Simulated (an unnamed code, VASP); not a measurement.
## Two plane-wave programs on MgZr2O2

File INCAR:

```
SYSTEM = MgZr2O2
  ALGO = Normal
  EDIFF = 1E-6
  ENCUT = 840
  GGA = PE
  GGA_COMPAT = .False.
  ISIF = 2
  ISMEAR = 0
  LASPH = .True.
  LCHARG = .False.
  LREAL = .False.
  LWAVE = .False.
  NBANDS = 57
  NELM = 120
  PREC = Accurate
  SIGMA = 0.2
```

KPOINTS

```
k-points
0
Gamma
  6 6 4
  0 0 0
```

The input POSCAR:

```
MgZr2O2
1.0
    4.4575596802      0.0000000000      0.0000000000
    0.0000000000      4.4575596802      0.0000000000
    0.0000000000      0.0000000000      8.4236786833
Mg Zr O
2 4 4
Direct
    0.5000000000      0.5000000000      0.0000000000
    0.5000000000      0.5000000000      0.5000000000
    0.5000000000      1.0000000000      0.2500000000
    0.5000000000      1.0000000000      0.7500000000
    0.0000000000      0.5000000000      0.2500000000
    0.0000000000      0.5000000000      0.7500000000
    0.5000000000      0.0000000000      0.0000000000
    0.5000000000      0.0000000000      0.5000000000
    1.0000000000      0.5000000000      0.0000000000
    1.0000000000      0.5000000000      0.5000000000
```

Input for the unnamed code:

```yaml
crystal:
  lattice:
    - [4.4575596802, 0.0, 0.0]
    - [0.0, 4.4575596802, 0.0]
    - [0.0, 0.0, 8.4236786833]
  atoms:
    - { symbol: Mg, position: [0.5, 0.5, 0.0] }
    - { symbol: Mg, position: [0.5, 0.5, 0.5] }
    - { symbol: Zr, position: [0.5, 1.0, 0.25] }
    - { symbol: Zr, position: [0.5, 1.0, 0.75] }
    - { symbol: Zr, position: [0.0, 0.5, 0.25] }
    - { symbol: Zr, position: [0.0, 0.5, 0.75] }
    - { symbol: O, position: [0.5, 0.0, 0.0] }
    - { symbol: O, position: [0.5, 0.0, 0.5] }
    - { symbol: O, position: [1.0, 0.5, 0.0] }
    - { symbol: O, position: [1.0, 0.5, 0.5] }
basis:
  ecutwfc: 420
kpoints:
  mp_grid: { grid: [6, 6, 4] }
hamiltonian:
  xc: pbe
scf:
  occupations: { method: gaussian, width: 0.2 }
  lower_state_search: "off"
output:
  forces: true
  stress: true
  eigenvalues: true
```

Alike in both runs: task single point; functional PBE; k mesh 6 × 6 × 4; occupations gaussian, width 0.2 eV; no spin polarisation.

|  | VASP | unnamed code |
| --- | --- | --- |
| version | VASP 6.6.1 | unnamed code |
| potentials or method | VASP PAW PBE potentials, release 64 (Mg_sv, Zr_sv, O) | scalar-relativistic, plane waves, PAW |
| plane-wave cutoff (eV) | 840 | 420 |
| valence electrons in the cell | 92 | 92 |

|  | VASP | unnamed code | unnamed code less VASP |
| --- | --- | --- | --- |
| gap on the k mesh at the Fermi level (eV) | none | none | - |
| pressure (GPa) | 0.0 | -0.1 | -0.08 |
| traceless stress, the component that is largest in VASP (GPa) | 0.23 | 0.04 | -0.185 |

A gap of «none» marks a metal or a gap that the smearing closes.

Run times:

|  | unnamed code | VASP |
| --- | --- | --- |
| wall time | 17 s | not given |
| run on | 1 thread | 1 core |
| processor | Arm Neoverse V1 | Intel Xeon Platinum 8488C (Sapphire Rapids) |
| launch command | `dft run input.yaml --threads 1 --pin off --max-ram 2560MiB --backend cpu --events-out ev --progress --plain --runs-dir out` | `mpirun -np 1 vasp_std > vasp.out` |

Each time is that of a single run on a host shared with other jobs, which can slow it. A run may also have computed things that aren't shown. The unnamed code was a development build. These times show the scale of the cost.
